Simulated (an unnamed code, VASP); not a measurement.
# WSe2: VASP beside the unnamed code

POSCAR

```
WSe2
1.0
    3.3179375931      0.0000000000      0.0000000000
   -1.6589687966      2.8734182438      0.0000000000
    0.0000000000      0.0000000000     16.6581424200
W Se
1 2
Direct
   -0.0044848718     -0.0089697437      0.0000000000
    0.3385535967      0.6771071934      0.0997865200
    0.3385535967      0.6771071934      0.9002134800
```

The input INCAR.step1:

```
SYSTEM = WSe2
  PREC = Accurate
  ENCUT = 520
  ISMEAR = 0
  SIGMA = 0.05
  LREAL = .False.
  LASPH = .True.
  NELM = 80
  NBANDS = 20
  GGA = PE
  ALGO = Normal
  EDIFF = 1E-4
  LWAVE = .True.
  LCHARG = .False.
```

The input INCAR.step2:

```
SYSTEM = WSe2
  PREC = Accurate
  ENCUT = 520
  EDIFF = 1E-7
  ISMEAR = 0
  SIGMA = 0.05
  LREAL = .False.
  LASPH = .True.
  NELM = 80
  ALGO = Normal
  ISIF = 2
  LWAVE = .False.
  LCHARG = .True.
  METAGGA = R2SCAN
  LMIXTAU = .True.
  LELF = .True.
  LVHAR = .True.
  NBANDS = 20
  ISTART = 1
```

KPOINTS

```
Automatic mesh
0
Gamma
  12 12 2
  0 0 0
```

Input for the unnamed code:

```yaml
crystal:
  lattice:
    - [3.3179375931, 0.0, 0.0]
    - [-1.6589687966, 2.8734182438, 0.0]
    - [0.0, 0.0, 16.65814242]
  atoms:
    - { symbol: W, position: [-0.0044848718, -0.0089697437, 0.0] }
    - { symbol: Se, position: [0.3385535967, 0.6771071934, 0.09978652] }
    - { symbol: Se, position: [0.3385535967, 0.6771071934, 0.90021348] }
basis:
  ecutwfc: 500
kpoints:
  mp_grid: { grid: [12, 12, 2] }
hamiltonian:
  xc: r2scan
scf:
  occupations: { method: gaussian, width: 0.05 }
output:
  forces: true
  stress: true
  eigenvalues: true
```

Change from the starting cell: mode 6 (246.2 1/cm) frozen in, largest displacement +0.030 Å.

Alike in both runs: task single point; functional r2SCAN; k mesh 12 × 12 × 2; occupations gaussian, width 0.05 eV; no spin polarisation.

|  | VASP | unnamed code |
| --- | --- | --- |
| version | VASP 6.6.1 | unnamed code |
| potentials or method | VASP PAW PBE potentials, release 64 (W_sv, Se) | scalar-relativistic, plane waves, PAW |
| plane-wave cutoff (eV) | 520 | 500 |
| valence electrons in the cell | 26 | 46 |

|  | VASP | unnamed code | unnamed code less VASP |
| --- | --- | --- | --- |
| gap on the k mesh at the Fermi level (eV) | 1.63 | 1.63 | +0.002 |
| least direct gap on the mesh (eV) | 1.63 | 1.63 | +0.002 |
| rms of the force components (eV/Å) | 0.425 | 0.424 | -0.0007 |

VASP's potentials were made for PBE, not for r2SCAN. Atom by atom the forces differ by 0.021 eV/Å (rms over components). VASP's potentials hold 26 valence electrons a cell and the unnamed code's 46, so a difference there can come from the potentials and not from the codes.

Neither program's run includes spin-orbit coupling.

How long it took:

- unnamed code: 33 s of wall time on 2 threads of an Intel Xeon Platinum 8259CL (Skylake/Cascade Lake), started by `dft run input.yaml --threads 2 --pin off --max-ram 5120MiB --backend cpu --events-out ev --progress --plain --runs-dir out`.

Each run was timed once on a host shared with other jobs, which can slow it. A time includes anything else that the run computed. The unnamed code was a development build.
